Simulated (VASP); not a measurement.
Wanted: the native input for a VASP 6.6.1 run.

```yaml
Task: single point
Functional: PBEsol
Potentials_or_basis: VASP PAW PBE potentials, release 64 (Au)
Cutoff: 520 eV
k_mesh: 18 × 18 × 10
Occupations: gaussian, width 0.1 eV
Spin: no spin polarisation
Dipole_correction: no
Further_INCAR_settings: ALGO = Fast; EDIFF = 1e-07; NBANDS = 18
```

The structure of Au lies in POSCAR:

```
Au
1.0
    2.8656667641      0.0000000000      0.0000000000
   -1.4328333820      2.4817402165      0.0000000000
    0.0000000000      0.0000000000      4.7889298505
Au
2
Direct
    0.3333333333      0.6666666667      0.7500000000
    0.6666666667      0.3333333333      0.2500000000
```

This isn't the form of Au at room conditions, which is fcc.

One way to write it, as run:

INCAR

```
SYSTEM = Au
PREC = Accurate ; ENCUT = 520
EDIFF = 1E-7 ; ISMEAR = 0
SIGMA = 0.1 ; LREAL = .False.
LASPH = .True. ; NELM = 80
ALGO = Fast ; ISIF = 2
LWAVE = .False. ; LCHARG = .False.
GGA = PS ; NBANDS = 18
```

KPOINTS

```
regular mesh
0
Gamma
  18 18 10
  0 0 0
```

Potentials or basis: VASP PAW PBE potentials, release 64 (Au).

Command:

```sh
$ cat potpaw_PBE.64/Au/POTCAR > POTCAR
$ mpirun -np 1 vasp_std > vasp.out
```

Results of the run:

```json
{"Pressure": "-0.3 GPa", "Band gap on the k mesh": "zero (bands 11 and 12 overlap by 6.92 eV)"}
```

Caveat: the PAW data sets were made with another functional, which shifts forces and pressure a little; spin-orbit coupling is left out, which moves the levels of the heavy elements.

Run time: 110 s on 1 thread of AMD EPYC 7R13 Processor (Zen 3), on a shared host, peak memory 0.21 GiB.
